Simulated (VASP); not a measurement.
# Mn (P6_3/mmc) in VASP: a series of runs, part 2 of 2

VASP 6.6.1. Earlier steps stand in the parts before.

**3. Single point, LDA, collinear spin, ferromagnetic start**

File INCAR:

```
PREC = Accurate
ENCUT = 520
EDIFF = 1E-6
ISMEAR = -1
SIGMA = 0.05
LREAL = False
LASPH = True
NELM = 150
ALGO = Normal
ISIF = 2
LWAVE = False
LCHARG = False
ISPIN = 2
MAGMOM = 3 3
LORBIT = 11
LMAXMIX = 4
GGA = CA
NBANDS = 24
```

File KPOINTS:

```
regular mesh
0
Gamma
  18 18 10
```

File POSCAR:

```
Mn
1.0
    2.4130119640      0.0000000000      0.0000000000
   -1.2065059820      2.0897296605      0.0000000000
    0.0000000000      0.0000000000      3.8954595508
Mn
2
Direct
    0.3333333333      0.6666666667      0.2500000000
    0.6666666667      0.3333333333      0.7500000000
```

Potentials or basis: VASP PAW LDA potentials, release 64 (Mn_pv).

Started as:

```sh
cat potpaw_LDA.64/Mn_pv/POTCAR > POTCAR
mpirun -np 1 vasp_std > vasp.out
```

OUTCAR:

```text
PREC = Accurate
   ENCUT = 520
   EDIFF = 1E-6
   ISMEAR = -1
   LREAL = False
   LASPH = True
   NELM = 150
   ISIF = 2
   ISPIN = 2
   LORBIT = 11
   GGA = CA

 ion  position               nearest neighbor table
   1  0.333  0.667  0.250-   2 2.39   2 2.39   2 2.39   2 2.39   2 2.39   2 2.39
   2  0.667  0.333  0.750-   1 2.39   1 2.39   1 2.39   1 2.39   1 2.39   1 2.39

  LATTYP: Found a hexagonal cell.
 ALAT       =     2.4130119640
 C/A-ratio  =     1.6143556720

  Lattice vectors:

 A1 = (   2.4130119640,   0.0000000000,   0.0000000000)
 A2 = (  -1.2065059820,   2.0897296605,   0.0000000000)
 A3 = (   0.0000000000,   0.0000000000,   3.8954595508)

Analysis of symmetry for initial positions (statically):
=====================================================================
 Subroutine PRICEL returns:
 Original cell was already a primitive cell.

 Routine SETGRP: Setting up the symmetry group for a
 hexagonal supercell.

 Subroutine GETGRP returns: Found 24 space group operations
 (whereof 12 operations were pure point group operations)
 out of a pool of 24 trial point group operations.

The static configuration has the point symmetry D_3d.
 The point group associated with its full space group is D_6h.

Analysis of symmetry for dynamics (positions and initial velocities):
=====================================================================
 Subroutine PRICEL returns:
 Original cell was already a primitive cell.

 Routine SETGRP: Setting up the symmetry group for a
 hexagonal supercell.

 Subroutine GETGRP returns: Found 24 space group operations
 (whereof 12 operations were pure point group operations)
 out of a pool of 24 trial point group operations.

The dynamic configuration has the point symmetry D_3d.
 The point group associated with its full space group is D_6h.

Analysis of structural, dynamic, and magnetic symmetry:
[... 147 lines left out ...]
 NGX is ok and might be reduce to    18

 number of electron      25.9999995 magnetization      -0.0072911

 number of electron      25.9999995 magnetization       0.0001954

 Free energy of the ion-electron system (eV)
  ---------------------------------------------------
  ext. energy  EPLUGINS =         0.00000000
  ---------------------------------------------------
  free energy    TOTEN  =       -20.29988171 eV

  energy without entropy =      -20.27870754  energy(sigma->0) =      -20.28929463

 E-fermi :  11.4947     XC(G=0): -14.9273

 val. band max:       11.4908929124   @ k =   0.1667   0.0556   0.2000
 cond. band min:      11.4966331821   @ k =   0.0556   0.0000   0.1000
 fundamental gap:      0.0057402697
 Fermi energy:        11.4947240703

 spin component 1

 k-point     1 :       0.0000    0.0000    0.0000
  band No.  band energies     occupation
      1     -36.5398      1.00000
      2     -35.6262      1.00000
      3     -35.6262      1.00000
      4     -35.4835      1.00000
      5     -35.4835      1.00000
      6     -35.4666      1.00000
[... 637 lines left out ...]
     23      30.2098      0.00000
     24      33.2679      0.00000

 [... further k-points ...]

 spin component 2

 k-point     1 :       0.0000    0.0000    0.0000
  band No.  band energies     occupation
      1     -36.5398      1.00000
      2     -35.6262      1.00000
      3     -35.6262      1.00000
      4     -35.4836      1.00000
      5     -35.4836      1.00000
      6     -35.4666      1.00000
[... 637 lines left out ...]
     23      30.2098      0.00000
     24      33.2680      0.00000

 [... further k-points ...]
[... 5 lines left out ...]
  --------------------------------------------------------------------------------------
  -------------------------------------------------------------------------------------
  Total        0.9830482      0.9830482      0.9674088     -0.0000000      0.0000000      0.0000000
  in kB       80.1820462     80.1820463     78.9064199     -0.0000000      0.0000000      0.0000000
  external PRESSURE =      79.7568375 kB  Pullay stress =       0.0000000 kB

 VOLUME and BASIS-vectors are now :
 -----------------------------------------------------------------------------
  energy-cutoff  :      520.00
  volume of cell :       19.64
      direct lattice vectors                 reciprocal lattice vectors
     2.413011964  0.000000000  0.000000000     0.414419827  0.239265399  0.000000000
    -1.206505982  2.089729661  0.000000000     0.000000000  0.478530797  0.000000000
     0.000000000  0.000000000  3.895459551     0.000000000  0.000000000  0.256709122

 POSITION                                       TOTAL-FORCE (eV/Angst)
 -----------------------------------------------------------------------------------
     -0.00000      1.39315      0.97386        -0.000000      0.000000      0.000000
      1.20651      0.69658      2.92159         0.000000     -0.000000      0.000000
 -----------------------------------------------------------------------------------
    total drift:                                0.000000     -0.000000      0.000000

  FREE ENERGIE OF THE ION-ELECTRON SYSTEM (eV)
  ---------------------------------------------------
  free  energy   TOTEN  =       -20.2998817134 eV

  energy  without entropy=      -20.2787075418  energy(sigma->0) =      -20.28929463

 total charge

# of ion       s       p       d       tot
------------------------------------------
    1        0.464   6.457   5.274  12.194
    2        0.464   6.457   5.274  12.194
--------------------------------------------------
tot          0.927  12.913  10.547  24.388

 magnetization (x)

# of ion       s       p       d       tot
------------------------------------------
    1        0.000   0.000   0.000   0.000
    2        0.000   0.000   0.000   0.000
--------------------------------------------------
tot          0.000   0.000   0.000   0.000
```

OSZICAR:

```text
N       E                     dE             d eps       ncg     rms          rms(c)
DAV:   1     0.242778206646E+03    0.24278E+03   -0.14597E+04 21952   0.157E+03
DAV:   2    -0.115992735377E+02   -0.25438E+03   -0.24259E+03 21728   0.402E+02
DAV:   3    -0.213273277926E+02   -0.97281E+01   -0.96817E+01 23880   0.891E+01
DAV:   4    -0.214005097079E+02   -0.73182E-01   -0.73177E-01 23592   0.761E+00
DAV:   5    -0.214015004168E+02   -0.99071E-03   -0.99070E-03 24144   0.909E-01    0.270E+01
DAV:   6    -0.201733943206E+02    0.12281E+01   -0.74298E+00 22408   0.391E+01    0.595E+00
DAV:   7    -0.203014000861E+02   -0.12801E+00   -0.22020E-01 23976   0.523E+00    0.373E+00
DAV:   8    -0.203083708692E+02   -0.69708E-02   -0.54983E-03 24016   0.928E-01    0.996E-01
DAV:   9    -0.203007987779E+02    0.75721E-02   -0.28854E-03 24976   0.650E-01    0.265E-01
DAV:  10    -0.202998272078E+02    0.97157E-03   -0.94843E-04 22672   0.349E-01    0.100E-01
DAV:  11    -0.202998676691E+02   -0.40461E-04   -0.74824E-05 23016   0.766E-02    0.311E-02
DAV:  12    -0.202998813845E+02   -0.13715E-04   -0.75712E-06 23920   0.310E-02    0.697E-03
DAV:  13    -0.202998817134E+02   -0.32886E-06   -0.43709E-07 11968   0.777E-03
   1 F= -.20299882E+02 E0= -.20289295E+02  d E =-.211742E-01  mag=    -0.0006
```

Wall time 1.8 min (1 thread of Oxide Virtual Turin-like, shared host); peak memory 0.2 GiB.

Results:

| Property | Result |
| --- | --- |
| Free energy | -20.2999 eV |
| Pressure | 8.0 GPa |
| Band gap on the k mesh | zero (filled and empty bands overlap) |
| Net moment | 0.00 μB per cell |
| Valence electrons inside the program's atomic spheres | Mn 12.19 |

Caveat: the cell stands under pressure; the moments typed at the start vanished in this run.

**4. Single point, LDA, collinear spin, ferromagnetic start (9.82 Å³/atom)**

File INCAR:

```
SYSTEM = Mn
ALGO = Normal ; EDIFF = 1E-6
ENCUT = 500 ; GGA = CA
GGA_COMPAT = .FALSE. ; ISIF = 2
ISMEAR = -1 ; ISPIN = 2
LASPH = .TRUE. ; LCHARG = .TRUE.
LELF = .TRUE. ; LMAXMIX = 4
LORBIT = 11 ; LREAL = .FALSE.
LVHAR = .TRUE. ; LWAVE = .FALSE.
MAGMOM = 3 3 ; NBANDS = 24
NELM = 200 ; PREC = Accurate
SIGMA = 0.05
```

File KPOINTS:

```
k-points
0
G
  18 18 10
  0 0 0
```

File POSCAR:

```
Mn
1.0
    2.4128527972      0.0000000000      0.0000000000
   -1.2064263986      2.0895918179      0.0000000000
    0.0000000000      0.0000000000      3.8954349242
Mn
2
Direct
    0.3333333333      0.6666666667      0.2500000000
    0.6666666667      0.3333333333      0.7500000000
```

Potentials or basis: VASP PAW LDA potentials, release 64 (Mn_pv).

Started as:

```sh
cat potpaw_LDA.64/Mn_pv/POTCAR > POTCAR
mpirun -np 1 vasp_std > vasp.out
```

OUTCAR:

```text
SYSTEM = Mn
   EDIFF = 1E-6
   ENCUT = 500
   GGA = CA
   ISIF = 2
   ISMEAR = -1
   ISPIN = 2
   LASPH = .TRUE.
   LORBIT = 11
   LREAL = .FALSE.
   NELM = 200
   PREC = Accurate

 ion  position               nearest neighbor table
   1  0.333  0.667  0.250-   2 2.39   2 2.39   2 2.39   2 2.39   2 2.39   2 2.39
   2  0.667  0.333  0.750-   1 2.39   1 2.39   1 2.39   1 2.39   1 2.39   1 2.39

  LATTYP: Found a hexagonal cell.
 ALAT       =     2.4128527972
 C/A-ratio  =     1.6144519586

  Lattice vectors:

 A1 = (   2.4128527972,   0.0000000000,   0.0000000000)
 A2 = (  -1.2064263986,   2.0895918179,   0.0000000000)
 A3 = (   0.0000000000,   0.0000000000,   3.8954349242)

Analysis of symmetry for initial positions (statically):
[... 1516 lines left out ...]
  volume of cell :       19.64
      direct lattice vectors                 reciprocal lattice vectors
     2.412852797  0.000000000  0.000000000     0.414447164  0.239281182  0.000000000
    -1.206426399  2.089591818  0.000000000     0.000000000  0.478562364  0.000000000
     0.000000000  0.000000000  3.895434924     0.000000000  0.000000000  0.256710745

 POSITION                                       TOTAL-FORCE (eV/Angst)
 -----------------------------------------------------------------------------------
     -0.00000      1.39306      0.97386         0.000000      0.000000      0.000000
      1.20643      0.69653      2.92158        -0.000000     -0.000000      0.000000
 -----------------------------------------------------------------------------------
    total drift:                               -0.000000      0.000000     -0.000000

  FREE ENERGIE OF THE ION-ELECTRON SYSTEM (eV)
  ---------------------------------------------------
  free  energy   TOTEN  =       -20.2995070114 eV

  energy  without entropy=      -20.2783394277  energy(sigma->0) =      -20.28892322

 total charge

# of ion       s       p       d       tot
------------------------------------------
    1        0.464   6.457   5.274  12.194
    2        0.464   6.457   5.274  12.194
--------------------------------------------------
tot          0.928  12.914  10.547  24.389

 magnetization (x)

# of ion       s       p       d       tot
------------------------------------------
    1        0.000   0.000   0.000   0.000
    2        0.000   0.000   0.000   0.000
--------------------------------------------------
tot          0.000   0.000   0.000   0.000
```

stdout:

```text
POSCAR found type information on POSCAR Mn
 POSCAR found :  1 types and       2 ions
 scaLAPACK will be used
 LDA part: xc-table for (Slater(with rela. corr.)+CA(PZ))
 , standard interpolation
 POSCAR, INCAR and KPOINTS ok, starting setup
 FFT: planning ... GRIDC
 FFT: planning ... GRID_SOFT
 FFT: planning ... GRID
 WAVECAR not read
 entering main loop
```

It took 3.3 min on 1 thread of Oxide Virtual Turin-like, shared host; peak memory 0.2 GiB.

Results:

```
Free energy                                           : -20.2995 eV
Pressure                                              : 7.9 GPa
Band gap on the k mesh                                : zero (filled and empty bands overlap)
Net moment                                            : 0.00 μB per cell
Valence electrons inside the program's atomic spheres : Mn 12.19
```

Caveat: the cell stands under pressure; the moments typed at the start vanished in this run.

**5. Single point, LDA, collinear spin, ferromagnetic start**

This run uses another cell than the first one, of 10.04 Å³/atom.

File INCAR:

```
ALGO = Normal
EDIFF = 1E-6
ENCUT = 500
GGA = CA
GGA_COMPAT = F
ISIF = 2
ISMEAR = -1
ISPIN = 2
LASPH = T
LCHARG = T
LELF = T
LMAXMIX = 4
LORBIT = 11
LREAL = F
LVHAR = T
LWAVE = F
MAGMOM = 3 3
NBANDS = 24
NELM = 200
PREC = Accurate
SIGMA = 0.05
```

File KPOINTS:

```
k-points
0
Gamma
  18 18 10
```

File POSCAR:

```
Mn
1.0
    2.4308110903      0.0000000000      0.0000000000
   -1.2154055452      2.1051441560      0.0000000000
    0.0000000000      0.0000000000      3.9244277258
Mn
2
Direct
    0.3333333333      0.6666666667      0.2500000000
    0.6666666667      0.3333333333      0.7500000000
```

Potentials or basis: VASP PAW LDA potentials, release 64 (Mn_pv).

Started as:

```sh
cat potpaw_LDA.64/Mn_pv/POTCAR > POTCAR
mpirun -np 1 vasp_std > vasp.out
```

OUTCAR:

```text
EDIFF = 1E-6
   ENCUT = 500
   GGA = CA
   ISIF = 2
   ISMEAR = -1
   ISPIN = 2
   LASPH = T
   LORBIT = 11
   LREAL = F
   NELM = 200
   PREC = Accurate

 ion  position               nearest neighbor table
   1  0.333  0.667  0.250-   2 2.41   2 2.41   2 2.41   2 2.41   2 2.41   2 2.41
   2  0.667  0.333  0.750-   1 2.41   1 2.41   1 2.41   1 2.41   1 2.41   1 2.41

  LATTYP: Found a hexagonal cell.
 ALAT       =     2.4308110903
 C/A-ratio  =     1.6144519586

  Lattice vectors:

 A1 = (   2.4308110903,   0.0000000000,   0.0000000000)
 A2 = (  -1.2154055452,   2.1051441560,   0.0000000000)
 A3 = (   0.0000000000,   0.0000000000,   3.9244277258)

Analysis of symmetry for initial positions (statically):
=====================================================================
 Subroutine PRICEL returns:
 Original cell was already a primitive cell.

 Routine SETGRP: Setting up the symmetry group for a
 hexagonal supercell.

 Subroutine GETGRP returns: Found 24 space group operations
 (whereof 12 operations were pure point group operations)
[... 843 lines left out ...]

 k-point     1 :       0.0000    0.0000    0.0000
  band No.  band energies     occupation
      1     -36.8304      1.00000
      2     -35.9798      1.00000
      3     -35.9798      1.00000
      4     -35.8462      1.00000
      5     -35.8462      1.00000
      6     -35.8301      1.00000
[... 637 lines left out ...]
     23      29.5163      0.00000
     24      32.6685      0.00000

 [... further k-points ...]
[... 5 lines left out ...]
  --------------------------------------------------------------------------------------
  -------------------------------------------------------------------------------------
  Total        0.0207696      0.0207696      0.0000170     -0.0000000      0.0000000     -0.0000000
  in kB        1.6570262      1.6570262      0.0013593     -0.0000000      0.0000000     -0.0000000
  external PRESSURE =       1.1051372 kB  Pullay stress =       0.0000000 kB

 VOLUME and BASIS-vectors are now :
 -----------------------------------------------------------------------------
  energy-cutoff  :      500.00
  volume of cell :       20.08
      direct lattice vectors                 reciprocal lattice vectors
     2.430811090  0.000000000  0.000000000     0.411385321  0.237513426  0.000000000
    -1.215405545  2.105144156  0.000000000     0.000000000  0.475026851  0.000000000
     0.000000000  0.000000000  3.924427726     0.000000000  0.000000000  0.254814223

 POSITION                                       TOTAL-FORCE (eV/Angst)
 -----------------------------------------------------------------------------------
     -0.00000      1.40343      0.98111         0.000000     -0.000000      0.000000
      1.21541      0.70171      2.94332        -0.000000      0.000000      0.000000
 -----------------------------------------------------------------------------------
    total drift:                                0.000000     -0.000000      0.000000

  FREE ENERGIE OF THE ION-ELECTRON SYSTEM (eV)
  ---------------------------------------------------
  free  energy   TOTEN  =       -20.3115280798 eV

  energy  without entropy=      -20.2896535646  energy(sigma->0) =      -20.30059082

 total charge

# of ion       s       p       d       tot
------------------------------------------
    1        0.454   6.441   5.248  12.143
    2        0.454   6.441   5.248  12.143
--------------------------------------------------
tot          0.909  12.882  10.495  24.286

 magnetization (x)

# of ion       s       p       d       tot
------------------------------------------
    1        0.000  -0.000   0.000   0.000
    2        0.000  -0.000   0.000   0.000
--------------------------------------------------
tot          0.000  -0.000   0.000   0.000
```

OSZICAR:

```text
N       E                     dE             d eps       ncg     rms          rms(c)
DAV:   1     0.239334869461E+03    0.23933E+03   -0.14270E+04 21848   0.153E+03
DAV:   2    -0.118471278325E+02   -0.25118E+03   -0.23949E+03 21808   0.395E+02
DAV:   3    -0.214438491000E+02   -0.95967E+01   -0.95529E+01 23688   0.878E+01
DAV:   4    -0.215170746791E+02   -0.73226E-01   -0.73220E-01 23832   0.758E+00
DAV:   5    -0.215180978247E+02   -0.10231E-02   -0.10231E-02 23912   0.916E-01    0.264E+01
DAV:   6    -0.201828410678E+02    0.13353E+01   -0.77987E+00 22320   0.398E+01    0.595E+00
DAV:   7    -0.203094902397E+02   -0.12665E+00   -0.24754E-01 23768   0.567E+00    0.367E+00
DAV:   8    -0.203184332966E+02   -0.89431E-02   -0.58817E-03 24000   0.956E-01    0.105E+00
DAV:   9    -0.203123417651E+02    0.60915E-02   -0.31540E-03 25008   0.665E-01    0.268E-01
DAV:  10    -0.203114743969E+02    0.86737E-03   -0.10728E-03 22736   0.380E-01    0.104E-01
DAV:  11    -0.203115150618E+02   -0.40665E-04   -0.64613E-05 23120   0.722E-02    0.319E-02
DAV:  12    -0.203115276647E+02   -0.12603E-04   -0.76170E-06 24112   0.316E-02    0.749E-03
DAV:  13    -0.203115280798E+02   -0.41513E-06   -0.61877E-07 12696   0.920E-03
   1 F= -.20311528E+02 E0= -.20300591E+02  d E =-.218745E-01  mag=    -0.0006
```

stdout:

```text
POSCAR found type information on POSCAR Mn
 POSCAR found :  1 types and       2 ions
 scaLAPACK will be used
 LDA part: xc-table for (Slater(with rela. corr.)+CA(PZ))
 , standard interpolation
 POSCAR, INCAR and KPOINTS ok, starting setup
 FFT: planning ... GRIDC
 FFT: planning ... GRID_SOFT
 FFT: planning ... GRID
 WAVECAR not read
 entering main loop
```

Run time: 97 s. Hardware: 1 thread of Oxide Virtual Turin-like, shared host; peak memory 0.2 GiB.

What came out:

| Property | Result |
| --- | --- |
| Free energy | -20.3115 eV |
| Pressure | 0.1 GPa |
| Band gap on the k mesh | zero (filled and empty bands overlap) |
| Net moment | 0.00 μB per cell |
| Valence electrons inside the program's atomic spheres | Mn 12.14 |

Stress tensor (GPa, compression positive):
```
0.17 0.00 0.00
0.00 0.17 0.00
0.00 0.00 0.00
```

Caveat: the moments typed at the start vanished in this run.
